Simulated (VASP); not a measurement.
# Mg4S3 (Cmmm) in VASP: single point with PBEsol

Aim: the single point of Mg4S3 with PBEsol.

All numbers are computed with VASP 6.6.1; they aren't measurements. Logs are shortened: lines on timing, memory, paths and dates and some standing lists are left out, and cuts for length are marked.

## 1. The cell of the first run

The structure is orthorhombic, space group Cmmm (No. 65). The conventional cell has a = 7.359 Å, b = 10.407 Å, c = 3.679 Å, α = 90.00°, β = 90.00°, γ = 90.00°. Within 3.4 Å of Mg (site symmetry 2mm) lie 4 S at 2.60 Å. Mg (site symmetry m2m) has 5 S at 2.60 Å within 3.4 Å. Within 3.4 Å of S (site symmetry 2/m) lie 6 Mg at 2.60 Å. Within 3.4 Å of S (site symmetry mmm) lie 6 Mg at 2.60 Å.

## 2. Single point, PBEsol

INCAR

```
SYSTEM = Mg4S3
ALGO = Normal
EDIFF = 1E-6
ENCUT = 520
GGA = PS
GGA_COMPAT = .FALSE.
ISIF = 2
ISMEAR = 0
LASPH = .TRUE.
LCHARG = .FALSE.
LREAL = .FALSE.
LWAVE = .FALSE.
NBANDS = 22
NELM = 120
PREC = Accurate
SIGMA = 0.1
```

KPOINTS

```
k-points
0
G
  3 3 3
  0 0 0
```

POSCAR

```
Mg4S3
1.0
    0.0000000000      5.2033000000      5.2033000000
    5.2033000000      0.0000000000      5.2033000000
    2.6016500000      2.6016500000      0.0000000000
Mg S
4 3
Direct
    0.0000000000      0.0000000000      0.0000000000
    0.0000000000      0.5000000000      0.0000000000
    0.5000000000      0.0000000000      0.0000000000
    0.5000000000      0.5000000000      0.0000000000
    0.2500000000      0.2500000000      0.5000000000
    0.7500000000      0.2500000000      0.5000000000
    0.7500000000      0.7500000000      0.5000000000
```

Potentials or basis: VASP PAW PBE potentials, release 64 (Mg, S).

On the command line:

```
$ cat potpaw_PBE.64/Mg/POTCAR potpaw_PBE.64/S/POTCAR > POTCAR
$ mpirun -np 1 vasp_std > vasp.out
```

OUTCAR:

```text
SYSTEM = Mg4S3
   EDIFF = 1E-6
   ENCUT = 520
   GGA = PS
   ISIF = 2
   ISMEAR = 0
   LASPH = .TRUE.
   LREAL = .FALSE.
   NELM = 120
   PREC = Accurate

 ion  position               nearest neighbor table
   1  0.000  0.000  0.000-   6 2.60   7 2.60   5 2.60   6 2.60
   2  0.000  0.500  0.000-   5 2.60   6 2.60   7 2.60   5 2.60   7 2.60
   3  0.500  0.000  0.000-   5 2.60   7 2.60   5 2.60   6 2.60   7 2.60
   4  0.500  0.500  0.000-   5 2.60   6 2.60   6 2.60   7 2.60
   5  0.250  0.250  0.500-   1 2.60   2 2.60   3 2.60   2 2.60   3 2.60   4 2.60
   6  0.750  0.250  0.500-   1 2.60   3 2.60   4 2.60   1 2.60   2 2.60   4 2.60
   7  0.750  0.750  0.500-   2 2.60   3 2.60   4 2.60   1 2.60   2 2.60   3 2.60

  LATTYP: Found a base centered orthorhombic cell.
 ALAT       =     7.3585774291
 B/A-ratio  =     1.4142135624
 C/A-ratio  =     0.5000000000

  Lattice vectors:

 A1 = (  -2.6016500000,   2.6016500000,  -5.2033000000)
 A2 = (  -2.6016500000,   2.6016500000,   5.2033000000)
 A3 = (   2.6016500000,   2.6016500000,   0.0000000000)

Analysis of symmetry for initial positions (statically):
=====================================================================
 Subroutine PRICEL returns:
 Original cell was already a primitive cell.

 Routine SETGRP: Setting up the symmetry group for a
 base centered orthorhombic supercell.

 Subroutine GETGRP returns: Found  8 space group operations
 (whereof  4 operations were pure point group operations)
 out of a pool of  8 trial point group operations.

The static configuration has the point symmetry C_2v.
 The point group associated with its full space group is D_2h.

Analysis of symmetry for dynamics (positions and initial velocities):
=====================================================================
 Subroutine PRICEL returns:
 Original cell was already a primitive cell.

 Routine SETGRP: Setting up the symmetry group for a
 base centered orthorhombic supercell.

 Subroutine GETGRP returns: Found  8 space group operations
 (whereof  4 operations were pure point group operations)
 out of a pool of  8 trial point group operations.

The dynamic configuration has the point symmetry C_2v.
 The point group associated with its full space group is D_2h.

 Subroutine INISYM returns: Found  8 space group operations
 (whereof  4 operations are pure point group operations),
 and found     1 'primitive' translations

[... 88 lines left out ...]
   LREAL  =      F    real-space projection
   EDIFFG = 0.1E-04   stopping-criterion for IOM
   NSW    =      0    number of steps for IOM
   IBRION =     -1    ionic relax: 0-MD 1-quasi-New 2-CG
   NFREE  =      0    steps in history (QN), initial steepest desc. (CG)
   ISIF   =      2    stress and relaxation
   ISYM   =      2    0-nonsym 1-usesym 2-fastsym
   POTIM  = 0.5000    time-step for ionic-motion
   TEBEG  =    0.0;   TEEND  =   0.0 temperature during run
   PSTRESS=    0.0 pullay stress
   NELECT =      26.0000    total number of electrons
   NUPDOWN=      -1.0000    fix difference up-down
   EMIN   =  10.00;   EMAX   =-10.00  energy-range for DOS
   EFERMI =   0.00;   METHOD = LEGACY
   ISMEAR =     0;   SIGMA  =   0.10  broadening in eV -4-tet -1-fermi 0-gaus
   EFERMI_NEDOS =   21; number of points for ismear=-14 and -15
   IALGO  =     38    algorithm
   IMIX   =      4    mixing-type and parameters
     AMIX     =   0.40;   BMIX     =  1.00
     AMIX_MAG =   1.60;   BMIX_MAG =  1.00
  volume/ion in A,a.u.               =      20.13       135.81
  Fermi-wavevector in a.u.,A,eV,Ry     =   0.932081  1.761378 11.820406  0.868775
  Thomas-Fermi vector in A             =   2.058642
   LORBIT       =      0    0 simple, 1 ext, 2 COOP (PROOUT), +10 PAW based schemes
   GGA     = PS    functional components
   LHFCALC =     F    Hartree Fock is set to
   AEXX    =    0.0000 exact exchange contribution
   IVDW    =     0    specifies the selected vdW correction
   LEPSILON=     F    determine dielectric tensor
   LRPA    =     F    only Hartree local field effects (RPA)
 non-spin polarized calculation
 Gauss-broadening in eV      SIGMA  =   0.10
  energy-cutoff  :      520.00
  volume of cell :      140.88
 maximum number of plane-waves:      3811
   NGX = 27   NGY = 27   NGZ = 13

 number of electron      25.9999999 magnetization

 Free energy of the ion-electron system (eV)
  ---------------------------------------------------
  ext. energy  EPLUGINS =         0.00000000
  ---------------------------------------------------
  free energy    TOTEN  =       -27.67703921 eV

  energy without entropy =      -27.67703921  energy(sigma->0) =      -27.67703921

 E-fermi :   4.8689     XC(G=0):  -9.2092

 val. band max:        4.3936963818   @ k =  -0.3333   0.0000   0.3333
 cond. band min:       5.5083395805   @ k =  -0.3333   0.0000   0.3333
 fundamental gap:      1.1146431987
 Fermi energy:         4.8688810396

 k-point     1 :       0.0000    0.0000    0.0000
  band No.  band energies     occupation
      1     -10.0189      2.00000
      2      -8.9910      2.00000
      3      -8.7488      2.00000
      4      -2.3399      2.00000
      5      -1.7412      2.00000
      6      -0.9889      2.00000
[... 189 lines left out ...]
     21       9.4585      0.00000
     22      10.1427      0.00000

------------------------ aborting loop because EDIFF is reached ----------------------------------------

  FORCE on cell =-STRESS in cart. coord.  units (eV):
  Direction    XX          YY          ZZ          XY          YZ          ZX
  --------------------------------------------------------------------------------------
  -------------------------------------------------------------------------------------
  Total       -2.3103390     -2.3103390     -2.1660375      0.8138530      0.0000000      0.0000000
  in kB      -26.2754220    -26.2754220    -24.6342847      9.2559281      0.0000000      0.0000000
  external PRESSURE =     -25.7283763 kB  Pullay stress =       0.0000000 kB

 VOLUME and BASIS-vectors are now :
 -----------------------------------------------------------------------------
  energy-cutoff  :      520.00
  volume of cell :      140.88
      direct lattice vectors                 reciprocal lattice vectors
     0.000000000  5.203300000  5.203300000    -0.096092864  0.096092864  0.096092864
     5.203300000  0.000000000  5.203300000     0.096092864 -0.096092864  0.096092864
     2.601650000  2.601650000  0.000000000     0.192185728  0.192185728 -0.192185728

 POSITION                                       TOTAL-FORCE (eV/Angst)
 -----------------------------------------------------------------------------------
      0.00000      0.00000      0.00000        -0.347764      0.347764      0.000000
      2.60165      0.00000      2.60165        -0.000000      0.000000      0.254701
      0.00000      2.60165      2.60165        -0.000000      0.000000     -0.254701
      2.60165      2.60165      5.20330         0.347764     -0.347764      0.000000
      2.60165      2.60165      2.60165        -0.000000      0.000000     -0.000000
      2.60165      5.20330      5.20330        -0.000000      0.000000      0.000000
      5.20330      5.20330      7.80495        -0.000000      0.000000     -0.000000
 -----------------------------------------------------------------------------------
    total drift:                               -0.000000     -0.000000     -0.000000

  FREE ENERGIE OF THE ION-ELECTRON SYSTEM (eV)
  ---------------------------------------------------
  free  energy   TOTEN  =       -27.6770392110 eV

  energy  without entropy=      -27.6770392110  energy(sigma->0) =      -27.67703921
```

OSZICAR:

```text
N       E                     dE             d eps       ncg     rms          rms(c)
DAV:   1     0.105985487101E+03    0.10599E+03   -0.99551E+03   352   0.958E+02
DAV:   2    -0.174994950771E+02   -0.12348E+03   -0.11695E+03   476   0.155E+02
DAV:   3    -0.287703406570E+02   -0.11271E+02   -0.11229E+02   442   0.502E+01
DAV:   4    -0.289367021256E+02   -0.16636E+00   -0.16627E+00   452   0.744E+00
DAV:   5    -0.289395507523E+02   -0.28486E-02   -0.28485E-02   484   0.974E-01    0.827E+00
DAV:   6    -0.278192469394E+02    0.11203E+01   -0.21663E+00   406   0.554E+00    0.601E+00
DAV:   7    -0.276910841115E+02    0.12816E+00   -0.64457E-01   444   0.305E+00    0.285E+00
DAV:   8    -0.276780138126E+02    0.13070E-01   -0.47081E-02   454   0.970E-01    0.227E-01
DAV:   9    -0.276771044710E+02    0.90934E-03   -0.44177E-03   438   0.310E-01    0.166E-01
DAV:  10    -0.276770951510E+02    0.93201E-05   -0.57998E-04   452   0.110E-01    0.750E-02
DAV:  11    -0.276770413385E+02    0.53812E-04   -0.17684E-04   424   0.637E-02    0.311E-02
DAV:  12    -0.276770427863E+02   -0.14478E-05   -0.10812E-05   444   0.159E-02    0.361E-02
DAV:  13    -0.276770388606E+02    0.39258E-05   -0.85819E-06   418   0.135E-02    0.468E-03
DAV:  14    -0.276770392110E+02   -0.35048E-06   -0.16656E-06   342   0.608E-03
   1 F= -.27677039E+02 E0= -.27677039E+02  d E =-.130536E-11
```

stdout:

```text
POSCAR found type information on POSCAR MgS
 POSCAR found :  2 types and       7 ions
 scaLAPACK will be used
 -----------------------------------------------------------------------------
|                                                                             |
|                                                                             |
|     You enforced a specific xc type in the INCAR file but a different       |
|     I HOPE YOU KNOW WHAT YOU ARE DOING!                                     |
|                                                                             |
 -----------------------------------------------------------------------------

 LDA part: xc-table for (Slater+PW92), standard interpolation
 POSCAR, INCAR and KPOINTS ok, starting setup
 FFT: planning ... GRIDC
 FFT: planning ... GRID_SOFT
 FFT: planning ... GRID
 WAVECAR not read
 entering main loop
```

Wall time 38 s (1 thread of Intel Xeon 8481C, shared host); peak memory 0.27 GiB.

Results:

* Free energy: -27.6770 eV
* Pressure: -2.6 GPa
* Largest force: 0.492 eV/Å
* Band gap on the k mesh: 1.11 eV

Forces in eV/Å, atoms in the order of the input:
```
Mg  -0.348  0.348  0.000
Mg   0.000  0.000  0.255
Mg   0.000  0.000 -0.255
Mg   0.348 -0.348  0.000
S    0.000  0.000  0.000
S    0.000  0.000  0.000
S    0.000  0.000  0.000
```

Levels at points of the mesh, in eV from the valence-band top:
| k point | band 9 | band 10 | band 11 | band 12 | band 13 | band 14 | band 15 | band 16 | band 17 | band 18 |
| --- | --- | --- | --- | --- | --- | --- | --- | --- | --- | --- |
| (0.00, 0.00, 0.00) | -2.63 | -2.37 | -2.31 | -2.30 | -2.23 | 1.14 | 2.07 | 2.78 | 2.86 | 4.14 |

Caveat: the k points lie up to 0.57 Å⁻¹ apart; the PAW data sets were made with another functional, which shifts forces and pressure a little. PBEsol gaps usually lie below the measured ones, often by a third to a half.
